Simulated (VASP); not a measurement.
Input of a VASP 6.6.1 run:

Contents of INCAR:

```
SYSTEM = BN
PREC = Accurate
ENCUT = 600
EDIFF = 1E-8
ISMEAR = -1
SIGMA = 0.05
LREAL = .FALSE.
LASPH = .TRUE.
NELM = 60
ALGO = Normal
ISIF = 3
LWAVE = .FALSE.
LCHARG = .FALSE.
GGA = CA
IBRION = 6
NFREE = 2
POTIM = 0.015
NSW = 1
```

File KPOINTS:

```
regular mesh
0
G
  10 10 10
  0 0 0
```

The input POSCAR:

```
BN
1.0
    0.0000000000      1.8130010000      1.8130010000
    1.8130010000      0.0000000000      1.8130010000
    1.8130010000      1.8130010000      0.0000000000
N B
1 1
Direct
    0.2500000000      0.2500000000      0.2500000000
    0.0000000000      0.0000000000      0.0000000000
```

Potentials or basis: VASP PAW LDA potentials, release 64 (N, B).

Run with:

```sh
$ cat potpaw_LDA.64/N/POTCAR potpaw_LDA.64/B/POTCAR > POTCAR
$ mpirun -np 1 vasp_std > vasp.out
```

Q: What does it give for the elastic constants C11, C12, C44?

A: 757, 148, 435 GPa.

Q: Predict the Voigt bulk modulus.

A: 351 GPa.

Q: What does it give for the highest phonon frequency at Γ, LO-TO splitting left out?

A: 1022 cm⁻¹.

Clamped-ion elastic tensor (GPa):
```
757 148 148   0   0   0
148 757 148   0   0   0
148 148 757   0   0   0
  0   0   0 436   0   0
  0   0   0   0 436   0
  0   0   0   0   0 436
```

Note on the elastic constants: the cell is under a tension of 13.6 GPa (a pressure of −13.6 GPa), the mean of the first three numbers on the first "in kB" line of OUTCAR. With IBRION = 6, VASP's tables follow a convention in which the nine constants of the upper-left block (C11, C12, …, C33) lack the cell's pressure, while stability, moduli and sound speeds follow from the slopes of stress against strain, which include it. So 13.6 GPa was taken from those nine, and the others, such as C44, are unchanged. That makes C11 757 GPa in place of 771, and the Voigt bulk modulus 351 GPa in place of 365.

Caveat: the cell is under stress, which shifts elastic constants.

The LDA elastic-constant run behind this (2 atoms in its input) took 98 s of wall time on one MPI rank of Intel Xeon 6975P-C. The host was shared with other jobs, which can slow a run.
